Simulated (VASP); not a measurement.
Write the native input for VASP 6.6.1 that does the following.

| Item | Value |
| --- | --- |
| Task | single point |
| Functional | PBE |
| Dispersion | D3(BJ) |
| Potentials or basis | VASP PAW PBE potentials, release 64 (In_d, Sb, H) |
| Cutoff | 400 eV |
| k mesh | 6 × 6 × 1 |
| Occupations | gaussian, width 0.05 eV |
| Spin | no spin polarisation |
| Dipole correction | yes |
| Further INCAR settings | ALGO = Normal; EDIFF = 1e-06; NBANDS = 18; NELMDL = -8 |

The structure of InSbH2 lies in POSCAR:

```
InSbH2
1.0
    4.6453219063      0.0000000000      0.0000000000
   -2.3226609532      4.0229667796      0.0000000000
    0.0000000000      0.0000000000     18.7745581424
In Sb H
1 1 2
Direct
    0.3333333333      0.6666666667      0.2543100139
    0.6666666667      0.3333333333      0.2130542817
    0.3293589216      0.6646801769      0.3294116482
   -0.3293589216      0.3353198231      0.3294116482
```

These files were run (other wordings do the same):

INCAR

```
SYSTEM = InSbH2
  ALGO = Normal
  DIPOL = 0.5 0.5 0.282
  EDIFF = 1E-6
  ENCUT = 400
  GGA = PE
  GGA_COMPAT = .FALSE.
  IDIPOL = 3
  ISIF = 2
  ISMEAR = 0
  IVDW = 12
  LASPH = .TRUE.
  LCHARG = .TRUE.
  LDIPOL = .TRUE.
  LELF = .TRUE.
  LREAL = .FALSE.
  LVACPOTAV = .TRUE.
  LVHAR = .TRUE.
  LWAVE = .FALSE.
  NBANDS = 18
  NELM = 120
  NELMDL = -8
  PREC = Accurate
  SIGMA = 0.05
```

KPOINTS

```
k-points
0
G
  6 6 1
  0 0 0
```

Potentials or basis: VASP PAW PBE potentials, release 64 (In_d, Sb, H).

Command:

```sh
$ cat potpaw_PBE.64/In_d/POTCAR potpaw_PBE.64/Sb/POTCAR potpaw_PBE.64/H/POTCAR > POTCAR
$ mpirun -np 1 vasp_std > vasp.out
```

Results of the run:

```yaml
Largest_force: 7.106 eV/Å
Band_gap_on_the_k_mesh: 1.12 eV, direct
Dispersion_energy_per_atom: -0.101 eV
```

Caveat: spin-orbit coupling is left out, which moves the levels of the heavy elements.

Run time: 70 s on 1 thread of Intel(R) Xeon(R) 6975P-C (Granite Rapids), with other jobs on the host, peak memory 0.34 GiB.
